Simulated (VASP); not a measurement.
# CsCl in VASP: notebook, part 2 of 2

VASP 6.6.1. Earlier steps stand in the parts before.

## Step 4: Single point, LDA, non-collinear spin, zero start, spin-orbit coupling (z stretched by -0.5 %, x and y held)

INCAR

```
PREC = Accurate
ENCUT = 500
EDIFF = 1E-6
ISMEAR = 0
SIGMA = 0.01
LREAL = False
LASPH = True
NELM = 200
ALGO = Normal
ISIF = 2
LWAVE = False
LCHARG = False
MAGMOM = 0 0 0 0 0 0
LORBIT = 11
LSORBIT = True
GGA_COMPAT = False
LORBMOM = True
NBANDS = 28
```

KPOINTS

```
regular mesh
0
Gamma
  6 6 6
```

POSCAR

```
CsCl
1.0
    3.9692272329      0.0000000000      0.0000000000
    0.0000000000      3.9692272329      0.0000000000
    0.0000000000      0.0000000000      3.9493810967
Cs Cl
1 1
Direct
    0.0000000000      0.0000000000      0.0000000000
    0.5000000000      0.5000000000      0.5000000000
```

Potentials or basis: VASP PAW LDA potentials, release 64 (Cs_sv, Cl).

Started as:

```
$ cat potpaw_LDA.64/Cs_sv/POTCAR potpaw_LDA.64/Cl/POTCAR > POTCAR
$ mpirun -np 1 vasp_ncl > vasp.out
```

OUTCAR:

```text
PREC = Accurate
   ENCUT = 500
   EDIFF = 1E-6
   ISMEAR = 0
   LREAL = False
   LASPH = True
   NELM = 200
   ISIF = 2
   LORBIT = 11
   LSORBIT = True

 ion  position               nearest neighbor table
   1  0.000  0.000  0.000-
   2  0.500  0.500  0.500-

  LATTYP: Found a simple tetragonal cell.
 ALAT       =     3.9692272329
 C/A-ratio  =     0.9950000000

  Lattice vectors:

 A1 = (   3.9692272329,   0.0000000000,   0.0000000000)
 A2 = (   0.0000000000,   3.9692272329,   0.0000000000)
 A3 = (   0.0000000000,   0.0000000000,   3.9493810967)

Analysis of symmetry for initial positions (statically):
=====================================================================
 Subroutine PRICEL returns:
 Original cell was already a primitive cell.

 Routine SETGRP: Setting up the symmetry group for a
 simple tetragonal supercell.

 Subroutine GETGRP returns: Found 16 space group operations
 (whereof 16 operations were pure point group operations)
 out of a pool of 16 trial point group operations.

The static configuration has the point symmetry D_4h.

Analysis of symmetry for dynamics (positions and initial velocities):
=====================================================================
 Subroutine PRICEL returns:
 Original cell was already a primitive cell.

 Routine SETGRP: Setting up the symmetry group for a
 simple tetragonal supercell.

 Subroutine GETGRP returns: Found 16 space group operations
 (whereof 16 operations were pure point group operations)
 out of a pool of 16 trial point group operations.

The dynamic configuration has the point symmetry D_4h.

Analysis of structural, dynamic, and magnetic symmetry:
=====================================================================
 Subroutine PRICEL returns:
 Original cell was already a primitive cell.

 Routine SETGRP: Setting up the symmetry group for a
 simple tetragonal supercell.

 Subroutine GETGRP returns: Found 16 space group operations
 (whereof 16 operations were pure point group operations)
 out of a pool of 16 trial point group operations.

The overall configuration has the point symmetry D_4h.

 Subroutine INISYM returns: Found 16 space group operations
 (whereof 16 operations are pure point group operations),
 and found     1 'primitive' translations

----------------------------------------------------------------------------------------

                                     Primitive cell

  volume of cell :      62.2216

  direct lattice vectors                    reciprocal lattice vectors
     3.969227233  0.000000000  0.000000000     0.251938209  0.000000000  0.000000000
     0.000000000  3.969227233  0.000000000     0.000000000  0.251938209  0.000000000
     0.000000000  0.000000000  3.949381097     0.000000000  0.000000000  0.253204230

  length of vectors
     3.969227233  3.969227233  3.949381097     0.251938209  0.251938209  0.253204230

  position of ions in fractional coordinates (direct lattice)
     0.000000000  0.000000000  0.000000000
     0.500000000  0.500000000  0.500000000
[... 883 lines left out ...]

  FORCE on cell =-STRESS in cart. coord.  units (eV):
  Direction    XX          YY          ZZ          XY          YZ          ZX
  --------------------------------------------------------------------------------------
  -------------------------------------------------------------------------------------
  Total        0.0682711      0.0682711      0.1257674      0.0000000      0.0000000      0.0000000
  in kB        1.7579499      1.7579499      3.2384541      0.0000000      0.0000000      0.0000000
  external PRESSURE =       2.2514513 kB  Pullay stress =       0.0000000 kB

 VOLUME and BASIS-vectors are now :
 -----------------------------------------------------------------------------
  energy-cutoff  :      500.00
  volume of cell :       62.22
      direct lattice vectors                 reciprocal lattice vectors
     3.969227233  0.000000000  0.000000000     0.251938209  0.000000000  0.000000000
     0.000000000  3.969227233  0.000000000     0.000000000  0.251938209  0.000000000
     0.000000000  0.000000000  3.949381097     0.000000000  0.000000000  0.253204230

 POSITION                                       TOTAL-FORCE (eV/Angst)
 -----------------------------------------------------------------------------------
      0.00000      0.00000      0.00000         0.000000      0.000000      0.000000
      1.98461      1.98461      1.97469         0.000000      0.000000      0.000000
 -----------------------------------------------------------------------------------
    total drift:                                0.000000      0.000000      0.000000

  FREE ENERGIE OF THE ION-ELECTRON SYSTEM (eV)
  ---------------------------------------------------
  free  energy   TOTEN  =        -7.4586498998 eV

  energy  without entropy=       -7.4586498998  energy(sigma->0) =       -7.45864990

 orbital moment (x)

 # of ion     p       d       tot
 ----------------------------------------
  1         0.000  -0.000   0.000
  2         0.000   0.000   0.000
 ----------------------------------------
            0.000  -0.000   0.000

 orbital moment (y)

 # of ion     p       d       tot
 ----------------------------------------
  1        -0.000   0.000  -0.000
  2         0.000   0.000   0.000
 ----------------------------------------
            0.000   0.000   0.000

 orbital moment (z)

 # of ion     p       d       tot
 ----------------------------------------
  1        -0.000  -0.000  -0.000
  2         0.000   0.000   0.000
 ----------------------------------------
           -0.000  -0.000  -0.000

 Spin-Orbit-Coupling matrix elements

 Ion:    1  E_soc:     -0.2966701
 l=   1
     0.0000000    -0.0494164    -0.0494073
    -0.0494164     0.0000000    -0.0494164
    -0.0494073    -0.0494164     0.0000000
 l=   2
     0.0000000    -0.0000117     0.0000000    -0.0000117    -0.0000201
    -0.0000117     0.0000000    -0.0000149    -0.0000117    -0.0000050
     0.0000000    -0.0000149     0.0000000    -0.0000149     0.0000000
    -0.0000117    -0.0000117    -0.0000149     0.0000000    -0.0000050
    -0.0000201    -0.0000050     0.0000000    -0.0000050     0.0000000
 l=   3
     0.0000000     0.0000000     0.0000000     0.0000000     0.0000000     0.0000000     0.0000000
     0.0000000     0.0000000     0.0000000     0.0000000     0.0000000     0.0000000     0.0000000
     0.0000000     0.0000000     0.0000000     0.0000000     0.0000000     0.0000000     0.0000000
     0.0000000     0.0000000     0.0000000     0.0000000     0.0000000     0.0000000     0.0000000
     0.0000000     0.0000000     0.0000000     0.0000000     0.0000000     0.0000000     0.0000000
     0.0000000     0.0000000     0.0000000     0.0000000     0.0000000     0.0000000     0.0000000
     0.0000000     0.0000000     0.0000000     0.0000000     0.0000000     0.0000000     0.0000000

 Ion:    2  E_soc:     -0.0034180
 l=   1
     0.0000000    -0.0005692    -0.0005705
    -0.0005692     0.0000000    -0.0005692
    -0.0005705    -0.0005692     0.0000000
 l=   2
     0.0000000     0.0000000     0.0000000     0.0000000     0.0000000
     0.0000000     0.0000000     0.0000000     0.0000000     0.0000000
     0.0000000     0.0000000     0.0000000     0.0000000     0.0000000
     0.0000000     0.0000000     0.0000000     0.0000000     0.0000000
     0.0000000     0.0000000     0.0000000     0.0000000     0.0000000
 l=   3
     0.0000000     0.0000000     0.0000000     0.0000000     0.0000000     0.0000000     0.0000000
     0.0000000     0.0000000     0.0000000     0.0000000     0.0000000     0.0000000     0.0000000
     0.0000000     0.0000000     0.0000000     0.0000000     0.0000000     0.0000000     0.0000000
     0.0000000     0.0000000     0.0000000     0.0000000     0.0000000     0.0000000     0.0000000
     0.0000000     0.0000000     0.0000000     0.0000000     0.0000000     0.0000000     0.0000000
     0.0000000     0.0000000     0.0000000     0.0000000     0.0000000     0.0000000     0.0000000
     0.0000000     0.0000000     0.0000000     0.0000000     0.0000000     0.0000000     0.0000000

 total charge

# of ion       s       p       d       tot
------------------------------------------
    1        1.832   4.680   0.047   6.559
    2        1.588   3.532   0.000   5.120
--------------------------------------------------
tot          3.420   8.212   0.047  11.679

 magnetization (x)

# of ion       s       p       d       tot
------------------------------------------
    1       -0.000  -0.000  -0.000  -0.000
    2        0.000   0.000   0.000   0.000
--------------------------------------------------
tot         -0.000  -0.000  -0.000  -0.000

 magnetization (y)

# of ion       s       p       d       tot
------------------------------------------
    1        0.000  -0.000  -0.000  -0.000
    2        0.000   0.000   0.000   0.000
--------------------------------------------------
tot          0.000  -0.000  -0.000  -0.000

 magnetization (z)

# of ion       s       p       d       tot
------------------------------------------
    1        0.000   0.000   0.000   0.000
    2        0.000  -0.000   0.000  -0.000
--------------------------------------------------
tot          0.000  -0.000   0.000   0.000
```

OSZICAR:

```text
N       E                     dE             d eps       ncg     rms          rms(c)
DAV:   1     0.950428598928E+02    0.95043E+02   -0.67620E+03  2240   0.973E+02
DAV:   2    -0.790482244018E-01   -0.95122E+02   -0.88906E+02  3096   0.180E+02
DAV:   3    -0.773857375056E+01   -0.76595E+01   -0.76157E+01  2852   0.546E+01
DAV:   4    -0.782167021484E+01   -0.83096E-01   -0.83045E-01  2684   0.673E+00
DAV:   5    -0.782266410428E+01   -0.99389E-03   -0.99380E-03  2732   0.764E-01    0.237E+00
DAV:   6    -0.750599307635E+01    0.31667E+00   -0.35168E-01  2556   0.400E+00    0.164E+00
DAV:   7    -0.746493979104E+01    0.41053E-01   -0.13632E-01  2636   0.212E+00    0.101E+00
DAV:   8    -0.745958271539E+01    0.53571E-02   -0.12740E-02  2784   0.665E-01    0.434E-01
DAV:   9    -0.745873262919E+01    0.85009E-03   -0.48681E-04  2700   0.194E-01    0.126E-01
DAV:  10    -0.745865730745E+01    0.75322E-04   -0.60804E-04  2592   0.136E-01    0.582E-02
DAV:  11    -0.745865188600E+01    0.54214E-05   -0.11796E-04  2620   0.712E-02    0.731E-03
DAV:  12    -0.745865032343E+01    0.15626E-05   -0.50855E-06  2604   0.180E-02    0.523E-03
DAV:  13    -0.745864989983E+01    0.42360E-06   -0.19048E-06  2376   0.839E-03
   1 F= -.74586499E+01 E0= -.74586499E+01  d E =-.518426E-12  mag=    -0.0000    -0.0000     0.0000
```

stdout:

```text
POSCAR found type information on POSCAR CsCl
 POSCAR found :  2 types and       2 ions
 scaLAPACK will be used
 LDA part: xc-table for (Slater(with rela. corr.)+CA(PZ))
 , standard interpolation
 POSCAR, INCAR and KPOINTS ok, starting setup
 FFT: planning ... GRIDC
 FFT: planning ... GRID_SOFT
 FFT: planning ... GRID
 WAVECAR not read
 entering main loop
```

Wall time 72 s (1 thread of Intel Xeon 6975P-C (Granite Rapids), shared host); peak memory 0.28 GiB.

Results:

```
Free energy                                           : -7.4586 eV
Pressure                                              : 0.2 GPa
Net moment                                            : 0.00 μB per cell
Valence electrons inside the program's atomic spheres : Cs 6.56; Cl 5.12
```

Moments on the atoms (μB; x, y, z):
```
Cs  0.00 0.00 0.00
Cl  0.00 0.00 0.00
```

Caveat: the cell differs from its parent crystal (z stretched by -0.5 %, x and y held).

## Step 5: Single point, LDA, non-collinear spin, zero start, spin-orbit coupling (z stretched by +0.5 %, x and y held)

INCAR

```
PREC = Accurate
ENCUT = 500
EDIFF = 1E-6
ISMEAR = 0
SIGMA = 0.01
LREAL = F
LASPH = T
NELM = 200
ALGO = Normal
ISIF = 2
LWAVE = F
LCHARG = T
LNONCOLLINEAR = T
MAGMOM = 0 0 0 0 0 0
LORBIT = 11
LSORBIT = T
GGA_COMPAT = F
LORBMOM = T
GGA = CA
LVHAR = T
NBANDS = 28
```

KPOINTS is that of step 4.

Changes to POSCAR since step 4:

```diff
@@ -4,3 +4,3 @@
     0.0000000000      3.9692272329      0.0000000000
-    0.0000000000      0.0000000000      3.9493810967
+    0.0000000000      0.0000000000      3.9890733690
 Cs Cl
```

Started as:

```
$ cat potpaw_LDA.64/Cs_sv/POTCAR potpaw_LDA.64/Cl/POTCAR > POTCAR
$ mpirun -np 1 vasp_ncl > vasp.out
```

Run time: 78 s. Hardware: 1 thread of Intel Xeon 6975P-C (Granite Rapids), shared host; peak memory 0.28 GiB.

It converged, with:

```
Free energy                                           : -7.4593 eV
Pressure                                              : 0.0 GPa
Net moment                                            : 0.00 μB per cell
Valence electrons inside the program's atomic spheres : Cs 6.56; Cl 5.12
```

Stress tensor (GPa, compression positive):
```
 0.02  0.00  0.00
 0.00  0.02  0.00
 0.00  0.00 -0.13
```

Moments on the atoms (μB; x, y, z):
```
Cs  0.00 0.00 0.00
Cl  0.00 0.00 0.00
```

Caveat: the cell differs from its parent crystal (z stretched by +0.5 %, x and y held).

## Step 6: Summary

| task | cell | cutoff (eV) | pressure (GPa) | moment (μB) |
| --- | --- | --- | --- | --- |
| relaxation of the atoms | atoms relaxed from a = 3.969 Å, angles 90.3°, 2 atoms, atomic positions A | 450 | 0.1 | 0.00 |
| single point | a = 3.969 Å, 2 atoms, atomic positions B | 500 | 0.1 | 0.00 |
| single point | a = 3.969, b = 3.969, c = 3.949 Å, 2 atoms, atomic positions A | 500 | 0.2 | 0.00 |
| single point | a = 3.969, b = 3.969, c = 3.989 Å, 2 atoms, atomic positions A | 500 | 0.0 | 0.00 |

Alike in all rows: level LDA; potentials or basis VASP PAW LDA potentials, release 64 (Cs_sv, Cl); spin non-collinear, zero start, SOC; k mesh 6 × 6 × 6; smearing gaussian 0.01 eV.

Caveats: the relaxation stopped at its first step, so nothing moved (at least some runs).

Total energies depend on the potentials used, so only differences within one code and one set of settings carry meaning.
